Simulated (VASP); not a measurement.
Write the native input for VASP 6.6.1 that does the following.

| Item | Value |
| --- | --- |
| Task | single point |
| Functional | RPBE |
| Potentials or basis | VASP PAW PBE potentials, release 64 (Y_sv, N) |
| Cutoff | 600 eV |
| k mesh | 6 × 6 × 6 |
| Occupations | gaussian, width 0.1 eV |
| Spin | no spin polarisation |
| Hubbard terms | Y d U = 7.2 eV |
| Dipole correction | no |
| Further INCAR settings | ALGO = Normal; EDIFF = 1e-06; NBANDS = 15 |

The structure of YN lies in POSCAR:

```
YN
1.0
    0.0000000000      2.6479930000      2.6479930000
    2.6479930000      0.0000000000      2.6479930000
    2.6479930000      2.6479930000      0.0000000000
Y N
1 1
Direct
    0.0000000000      0.0000000000      0.0000000000
    0.7500000000      0.7500000000      0.7500000000
```

These files were run (other wordings do the same):

INCAR

```
SYSTEM = YN
  PREC = Accurate
  ENCUT = 600
  EDIFF = 1E-6
  ISMEAR = 0
  SIGMA = 0.1
  LREAL = .False.
  LASPH = .True.
  NELM = 200
  ALGO = Normal
  ISIF = 2
  LWAVE = .False.
  LCHARG = .False.
  LMAXMIX = 4
  LDAU = .True.
  LDAUTYPE = 2
  LDAUL = 2 -1
  LDAUU = 7.2 0
  LDAUJ = 0 0
  LDAUPRINT = 1
  GGA = RP
  NBANDS = 15
  GGA_COMPAT = .False.
```

KPOINTS

```
regular mesh
0
Gamma
  6 6 6
  0 0 0
```

Potentials or basis: VASP PAW PBE potentials, release 64 (Y_sv, N).

Run with:

```bash
$ cat potpaw_PBE.64/Y_sv/POTCAR potpaw_PBE.64/N/POTCAR > POTCAR
$ mpirun -np 1 vasp_std > vasp.out
```

It gave:

- Pressure: 19.9 GPa
- Band gap on the k mesh: 1.52 eV (least direct gap 2.48 eV)

Caveat: the cell stands under pressure; the PAW data sets were made with another functional, which shifts forces and pressure a little.

Run time: 22 s on 1 thread of AMD EPYC 7R43 64-Core Processor (Zen 3) (shared host), peak memory 0.15 GiB.
